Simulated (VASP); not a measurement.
# AlGa (R-3m) in VASP: notebook, part 2 of 2

VASP 6.6.1.

### 3 Single point, PBE

This run uses another cell than the first one, of 17.47 Å³/atom.

The input, INCAR:

```
SYSTEM = AlGa
PREC     = Accurate       ! precision mode
ENCUT    = 520            ! plane-wave cutoff, eV
EDIFF    = 1E-7           ! SCF threshold, eV
ISMEAR   = 0              ! smearing method
SIGMA    = 0.1            ! smearing width, eV
LREAL    = .FALSE.        ! projectors in reciprocal space
LASPH    = .TRUE.         ! aspherical terms in the spheres
NELM     = 100            ! most SCF steps
ALGO     = Fast           ! electronic algorithm
ISIF     = 2              ! what is computed and relaxed
LWAVE    = .FALSE.        ! write WAVECAR
LCHARG   = .FALSE.        ! write CHGCAR
GGA      = PE             ! functional
NBANDS   = 15             ! bands
```

The input, KPOINTS:

```
Automatic mesh
0
G
  24 24 24
  0 0 0
```

The input, POSCAR:

```
AlGa
1.0
    1.4666041159      0.8467442829      4.6903836274
   -1.4666041159      0.8467442829      4.6903836274
    0.0000000000     -1.6934885603      4.6903836284
Al Ga
1 1
Direct
    0.0000000000      0.0000000000      0.0000000000
    0.5000000000      0.5000000000      0.5000000000
```

Potentials or basis: VASP PAW PBE potentials, release 64 (Al, Ga_d).

Command:

```sh
> cat potpaw_PBE.64/Al/POTCAR potpaw_PBE.64/Ga_d/POTCAR > POTCAR
> mpirun -np 1 vasp_std > vasp.out
```

OUTCAR:

```text
SYSTEM = AlGa
   PREC = Accurate
   ENCUT = 520
   EDIFF = 1E-7
   ISMEAR = 0
   LREAL = .FALSE.
   LASPH = .TRUE.
   NELM = 100
   ISIF = 2
   GGA = PE

 ion  position               nearest neighbor table
   1  0.000  0.000  0.000-   2 2.89   2 2.89   2 2.89   2 2.89   2 2.89   2 2.89
   2  0.500  0.500  0.500-   1 2.89   1 2.89   1 2.89   1 2.89   1 2.89   1 2.89

  LATTYP: Found a trigonal (rhomboedric) cell.
 ALAT       =     4.9867426328
 COS(alpha) =     0.8270096469

  Lattice vectors:

 A1 = (   1.4666041159,   0.8467442829,   4.6903836274)
 A2 = (  -1.4666041159,   0.8467442829,   4.6903836274)
 A3 = (   0.0000000000,  -1.6934885603,   4.6903836284)

Analysis of symmetry for initial positions (statically):
=====================================================================
 Subroutine PRICEL returns:
 Original cell was already a primitive cell.

 Routine SETGRP: Setting up the symmetry group for a
 trigonal (rhombohedral) supercell.

 Subroutine GETGRP returns: Found 12 space group operations
 (whereof 12 operations were pure point group operations)
 out of a pool of 12 trial point group operations.

The static configuration has the point symmetry D_3d.

[... 170 lines left out ...]
  band No.  band energies     occupation
      1      -8.1062      2.00000
      2      -8.0454      2.00000
      3      -8.0454      2.00000
      4      -7.8996      2.00000
      5      -7.8996      2.00000
      6      -4.3851      2.00000
      7       2.5271      2.00000
      8       2.5983      2.00000
      9      17.1910      0.00000
     10      17.1910      0.00000
     11      18.7840      0.00000
     12      18.7840      0.00000
     13      19.8706      0.00000
     14      19.8712      0.00000
[... 401 lines left out ...]
      2      -8.0654      2.00000
      3      -7.9358      2.00000
      4      -7.9129      2.00000
      5      -7.8246      2.00000
      6       0.3181      2.00000
      7       3.2454      2.00000
      8       4.9287      2.00000
      9       7.6428      0.00000
     10       9.4630      0.00000
     11      12.0583      0.00000
     12      12.9492      0.00000
     13      13.1577      0.00000
     14      16.0276      0.00000
     15      17.4890      0.00000

 [... further k-points ...]
[... 5 lines left out ...]
  --------------------------------------------------------------------------------------
  -------------------------------------------------------------------------------------
  Total        0.0131180      0.0131180      0.0148241      0.0000000      0.0000000     -0.0000000
  in kB        0.6013839      0.6013839      0.6796009      0.0000000      0.0000000     -0.0000000
  external PRESSURE =       0.6274562 kB  Pullay stress =       0.0000000 kB

 VOLUME and BASIS-vectors are now :
 -----------------------------------------------------------------------------
  energy-cutoff  :      520.00
  volume of cell :       34.95
      direct lattice vectors                 reciprocal lattice vectors
     1.466604116  0.846744283  4.690383627     0.340923631  0.196832350  0.071067392
    -1.466604116  0.846744283  4.690383627    -0.340923631  0.196832350  0.071067392
     0.000000000 -1.693488560  4.690383628     0.000000000 -0.393664700  0.071067392

 POSITION                                       TOTAL-FORCE (eV/Angst)
 -----------------------------------------------------------------------------------
      0.00000      0.00000      0.00000         0.000000     -0.000000     -0.000000
      0.00000      0.00000      7.03558         0.000000      0.000000      0.000000
 -----------------------------------------------------------------------------------
    total drift:                               -0.000000      0.000000      0.000000

  FREE ENERGIE OF THE ION-ELECTRON SYSTEM (eV)
  ---------------------------------------------------
  free  energy   TOTEN  =        -6.5721383985 eV

  energy  without entropy=       -6.5676066452  energy(sigma->0) =       -6.56987252
```

stdout:

```text
POSCAR found type information on POSCAR AlGa
 POSCAR found :  2 types and       2 ions
 scaLAPACK will be used
 LDA part: xc-table for (Slater+PW92), standard interpolation
 POSCAR, INCAR and KPOINTS ok, starting setup
 FFT: planning ... GRIDC
 FFT: planning ... GRID_SOFT
 FFT: planning ... GRID
 WAVECAR not read
 entering main loop
WARNING in EDDRMM: call to ZHEGV failed, returncode =   6  3     11
WARNING in EDDRMM: call to ZHEGV failed, returncode =   8  4      9
WARNING in EDDRMM: call to ZHEGV failed, returncode =   6  3     12
WARNING in EDDRMM: call to ZHEGV failed, returncode =   8  4     10
WARNING in EDDRMM: call to ZHEGV failed, returncode =   8  4     12
WARNING in EDDRMM: call to ZHEGV failed, returncode =   8  4     13
WARNING in EDDRMM: call to ZHEGV failed, returncode =   8  4     10
WARNING in EDDRMM: call to ZHEGV failed, returncode =   8  4     12
WARNING in EDDRMM: call to ZHEGV failed, returncode =   8  4     15
WARNING in EDDRMM: call to ZHEGV failed, returncode =   8  4     12
WARNING in EDDRMM: call to ZHEGV failed, returncode =   8  4     11
WARNING in EDDRMM: call to ZHEGV failed, returncode =   6  3     11
WARNING in EDDRMM: call to ZHEGV failed, returncode =   8  4     15
WARNING in EDDRMM: call to ZHEGV failed, returncode =   6  3     14
WARNING in EDDRMM: call to ZHEGV failed, returncode =   8  4     13
WARNING in EDDRMM: call to ZHEGV failed, returncode =   6  3     13
WARNING in EDDRMM: call to ZHEGV failed, returncode =   6  3     12
 num prob WARNING in EDDRMM: call to ZHEGV failed, returncode =   8  4     13
 num prob  num prob WARNING in EDDRMM: call to ZHEGV failed, returncode =   6  3     11
```

Wall time 27 min (1 thread of Intel Xeon Platinum 8259CL at 2.50GHz (Skylake/Cascade Lake), shared host); peak memory 0.83 GiB.

Results:

* Free energy: -6.5721 eV
* Pressure: 0.1 GPa
* Band gap on the k mesh: zero (bands 8 and 9 overlap by 6.24 eV)

Levels at points of the mesh, in eV from the Fermi level:
| k point | band 4 | band 5 | band 6 | band 7 | band 8 | band 9 | band 10 | band 11 | band 12 | band 13 |
| --- | --- | --- | --- | --- | --- | --- | --- | --- | --- | --- |
| (0.00, 0.00, 0.00) | -14.83 | -14.83 | -11.31 | -4.40 | -4.33 | 10.26 | 10.26 | 11.86 | 11.86 | 12.94 |
| (0.50, 0.00, 0.00) | -14.83 | -14.74 | -5.50 | -5.00 | -0.80 | -0.66 | 3.53 | 3.96 | 6.32 | 6.91 |
| (0.50, 0.50, 0.00) | -14.83 | -14.74 | -4.96 | -4.46 | -2.87 | -1.71 | 4.94 | 5.43 | 6.59 | 8.39 |
| (0.50, 0.50, 0.50) | -14.83 | -14.83 | -9.96 | -9.14 | 3.55 | 4.28 | 9.96 | 9.96 | 11.16 | 11.16 |
